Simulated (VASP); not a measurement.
BaCaF2, 4 atoms in the cell. The typed cell holds 4 atoms: a = 4.878 Å, b = 4.892 Å, c = 4.911 Å, α = 59.72°, β = 59.86°, γ = 60.00°. 

- Program: VASP 6.6.1
- Task: single point
- Functional: PBE
- Potentials or basis: VASP PAW PBE potentials, release 64 (Ba_sv, F, Ca_sv)
- Cutoff: 520 eV
- k mesh: 4 × 4 × 4
- Occupations: methfessel-paxton, width 0.15 eV
- Spin: no spin polarisation
- Dipole correction: no
- Further INCAR settings: ALGO = Normal; EDIFF = 1e-06; NBANDS = 25

Potentials or basis: VASP PAW PBE potentials, release 64 (Ba_sv, F, Ca_sv).

The run is started by

```console
$ cat potpaw_PBE.64/Ba_sv/POTCAR potpaw_PBE.64/F/POTCAR potpaw_PBE.64/Ca_sv/POTCAR > POTCAR
$ mpirun -np 1 vasp_std > vasp.out
```

Hardware: 1 thread of Intel(R) Xeon(R) Processor (Emerald Rapids) (shared host).

Question: How long does it take, and how much memory?

Answer: Wall time 93 s on 1 thread of Intel(R) Xeon(R) Processor (Emerald Rapids) (shared host), peak memory 0.26 GiB. Counts: scf iterations 13, k points 36.
